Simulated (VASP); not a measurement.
**SnSe2: single point with r2SCAN**

Crystal: SnSe2.

```xyz
3
Lattice="3.8251 0.0000 0.0000 -1.9126 3.3127 0.0000 0.0000 0.0000 6.2271" Properties=species:S:1:pos:R:3 pbc="T T T"
Sn    0.0000    0.0000    0.0000
Se    0.0000    2.2085    1.5759
Se    1.9126    1.1042    4.6511
```

```
Program                : VASP 6.6.1
Task                   : single point
Functional             : r2SCAN
Potentials or basis    : VASP PAW PBE potentials, release 64 (Sn_d, Se)
Cutoff                 : 550 eV
k mesh                 : 6 × 6 × 2
Occupations            : gaussian, width 0.01 eV
Spin                   : no spin polarisation
Dipole correction      : no
Further INCAR settings : ALGO = Normal; EDIFF = 1e-06; NBANDS = 20
```

```
Pressure               : 1.0 GPa
Largest force          : 0.024 eV/Å
Band gap on the k mesh : 1.07 eV (least direct gap 1.54 eV)
```

Forces on the atoms (eV/Å):
```
Sn   0.000  0.000  0.000
Se   0.000  0.000 -0.024
Se   0.000  0.000  0.024
```

Stress tensor (GPa, compression positive):
```
1.09 0.00 0.00
0.00 1.09 0.00
0.00 0.00 0.76
```

Levels at points of the mesh, in eV from the valence-band top:
| k point | band 11 | band 12 | band 13 | band 14 | band 15 | band 16 |
| --- | --- | --- | --- | --- | --- | --- |
| (0.00, 0.00, 0.00) | -0.25 | -0.25 | -0.05 | 1.49 | 3.64 | 5.12 |
| (0.50, 0.00, 0.00) | -2.48 | -1.17 | -0.22 | 1.46 | 4.32 | 5.84 |
| (0.00, 0.00, 0.50) | -0.63 | -0.09 | -0.09 | 2.88 | 3.57 | 4.86 |
| (0.50, 0.00, 0.50) | -1.95 | -0.77 | -0.62 | 1.07 | 4.71 | 5.25 |

Wall time 2.8 min on 1 thread of Intel(R) Xeon(R) Processor (Emerald Rapids), with other jobs on the host, peak memory 0.21 GiB.

Caveat: the k points lie up to 0.50 Å⁻¹ apart; the PAW data sets were made with another functional, which shifts forces and pressure a little; spin-orbit coupling is left out, which moves the levels of the heavy elements. A k mesh can miss the band edges.
